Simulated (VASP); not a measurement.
BaZn2O6, 9 atoms in the cell. The structure is cubic, space group Fm-3m (No. 225). The conventional cell has a = 8.101 Å, b = 8.101 Å, c = 8.101 Å, α = 90.00°, β = 90.00°, γ = 90.00°. Ba (site symmetry m-3m) has 12 O at 2.86 Å and 8 Zn at 3.51 Å within 3.8 Å. Within 2.7 Å of Zn (site symmetry -43m) lie 6 O at 2.03 Å. O (site symmetry mmm) has 2 Zn at 2.03 Å within 2.7 Å.  This cell differs from its parent crystal: atoms taken out.

| Item | Value |
| --- | --- |
| Program | VASP 6.6.1 |
| Task | single point |
| Functional | PBE |
| Potentials or basis | VASP PAW PBE potentials, release 64 (Ba_sv, Zn, O) |
| Cutoff | 520 eV |
| k mesh | 8 × 8 × 8 |
| Occupations | gaussian, width 0.1 eV |
| Spin | collinear spin, ferromagnetic start |
| Starting moments | [0.0, 0.15, 0.15, 0.91, 0.91, 0.91, 0.91, 0.91, 0.91] μB |
| Dipole correction | no |
| Further INCAR settings | ALGO = Normal; EDIFF = 1e-06; NBANDS = 49 |

Potentials or basis: VASP PAW PBE potentials, release 64 (Ba_sv, Zn, O).

Command:

```sh
$ cat potpaw_PBE.64/Ba_sv/POTCAR potpaw_PBE.64/Zn/POTCAR potpaw_PBE.64/O/POTCAR > POTCAR
$ mpirun -np 1 vasp_std > vasp.out
```

Hardware: 1 thread of Intel(R) Xeon(R) Processor (Emerald Rapids) (shared host).

Problem. Estimate the wall time of this run.

Solution. It took 11 min on 1 thread of Intel(R) Xeon(R) Processor (Emerald Rapids), on a shared host, peak memory 0.58 GiB. Counts: scf iterations 18, k points 29.
